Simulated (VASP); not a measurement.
Runs of VASP 6.6.1 on HfMg2. The structure is that of space group Fm-3m (No. 225), or close to it. The cells are those of the table. 

| task | cell | k mesh | cutoff (eV) | gap on the mesh (eV) | pressure (GPa) | relaxed volume (Å³/atom) |
| --- | --- | --- | --- | --- | --- | --- |
| single point | a = 4.286 Å, angles 60.0°, 3 atoms | 6 × 6 × 6 | 520 | none | 31.6 | - |
| single point | a = 4.905 Å, angles 60.0°, 3 atoms | 6 × 6 × 6 | 520 | none | (a) | - |
| relaxation of cell and atoms | relaxed from a = 4.905 Å, angles 60.0°, 3 atoms | 12 × 12 × 12 | 600 | none | 0.0 | 27.87 |
| single point | a = 4.911 Å, angles 60.0°, 3 atoms | 12 × 12 × 12 | 520 | none | -0.1 | - |
| relaxation of cell and atoms | relaxed from a = 4.286 Å, angles 60.0°, 3 atoms | 6 × 6 × 6 | 600 | none | 0.0 | 27.87 |

Alike in all rows: level PBE; potentials or basis VASP PAW PBE potentials, release 64 (Mg, Hf_pv); no spin polarisation; smearing gaussian 0.1 eV.

Fill in the values left out.

(a) 0.1.

Caveats: spin-orbit coupling is left out, which moves the levels of the heavy elements; the cell stands under pressure (at least some runs); the volume moved by over 15 % at a fixed basis, so the end points are rough (at least some runs).

A k mesh can miss the band edges, and the runs leave out spin-orbit coupling on Hf.

A gap of «none» marks levels without a gap at the run's occupations.

Wall-clock times with 3 atoms in the input: PBE single point (3 runs), 16 s to 1.8 min each; PBE cell relaxation (2 runs), 1.7 to 3.7 min each. They ran on one MPI rank of Intel Xeon Platinum 8259CL (Skylake/Cascade Lake). Launch command: `mpirun -np 1 vasp_std > vasp.out`. This isn't a like-for-like benchmark. The hosts were shared, so the times are rough.
